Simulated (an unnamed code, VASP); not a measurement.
## SiGe in VASP and in the unnamed code

The input INCAR:

```
  ALGO = Normal
  EDIFF = 1E-6
  ENCUT = 520
  GGA = PS
  ISIF = 2
  ISMEAR = 0
  LASPH = T
  LCHARG = F
  LREAL = F
  LWAVE = F
  NBANDS = 26
  NELM = 100
  PREC = Accurate
  SIGMA = 0.03
```

The input KPOINTS:

```
k-points
0
Gamma
  12 12 6
```

File POSCAR:

```
SiGe
1.0
    4.0018446113      0.0000000000      0.0000000000
   -2.0009223057      3.4656990954      0.0000000000
    0.0000000000      0.0000000000      6.6106243379
Si Ge
2 2
Direct
    0.6666666667      0.3333333333      0.8745463082
    0.3333333333      0.6666666667      0.3745463082
    0.6666666667      0.3333333333      0.5159730348
    0.3333333333      0.6666666667      0.0159730348
```

Input for the unnamed code:

```yaml
crystal:
  lattice:
    - [4.0018446113, 0.0, 0.0]
    - [-2.0009223057, 3.4656990954, 0.0]
    - [0.0, 0.0, 6.6106243379]
  atoms:
    - { symbol: Si, position: [0.6666666667, 0.3333333333, 0.8745463082] }
    - { symbol: Si, position: [0.3333333333, 0.6666666667, 0.3745463082] }
    - { symbol: Ge, position: [0.6666666667, 0.3333333333, 0.5159730348] }
    - { symbol: Ge, position: [0.3333333333, 0.6666666667, 0.0159730348] }
basis:
  ecutwfc: 420
kpoints:
  mp_grid: { grid: [12, 12, 6] }
hamiltonian:
  xc: pbesol
  pseudopotentials: { kind: paw, paw: { folder: soft_1 } }
scf:
  occupations: { method: gaussian, width: 0.03 }
output:
  forces: true
  stress: true
  eigenvalues: true
```

Alike in both runs: task single point; functional PBEsol; k mesh 12 × 12 × 6; occupations gaussian, width 0.03 eV; no spin polarisation.

```csv
,VASP,unnamed code
version,VASP 6.6.1,unnamed code
potentials or method,"VASP PAW PBE potentials, release 64 (Si, Ge_d)","scalar-relativistic, plane waves, PAW"
plane-wave cutoff (eV),520,420
valence electrons in the cell,36,36
```

|  | VASP | unnamed code | unnamed code less VASP |
| --- | --- | --- | --- |
| gap on the k mesh at the Fermi level (eV) | none | none | - |
| pressure (GPa) | -5.1 | -5.1 | 0.00 |
| traceless stress, the component that is largest in VASP (GPa) | 2.86 | 2.88 | +0.013 |
| rms of the force components (eV/Å) | 0.713 | 0.713 | +0.0006 |

VASP's potentials were made for PBE, not for PBEsol, and the unnamed code warns of the same on its side. Atom by atom the forces differ by 0.001 eV/Å (rms over components). A gap of «none» marks a metal or a gap that the smearing closes.

Time and hardware:

|  | VASP | unnamed code |
| --- | --- | --- |
| wall time | not given | 16 s |
| run on | 1 core | 1 thread |
| processor | Intel Xeon 8259CL | Intel Xeon Platinum 8259CL (Skylake/Cascade Lake) |
| launch command | `mpirun -np 1 vasp_std > vasp.out` | `dft run input.yaml --threads 1 --pin off --max-ram 2048MiB --backend cpu --events-out ev --progress --plain --runs-dir out` |

Each time is that of a single run on a shared host, so it is rough. A run may also have computed things that aren't shown. The unnamed code was a development build. These times show the scale of the cost.
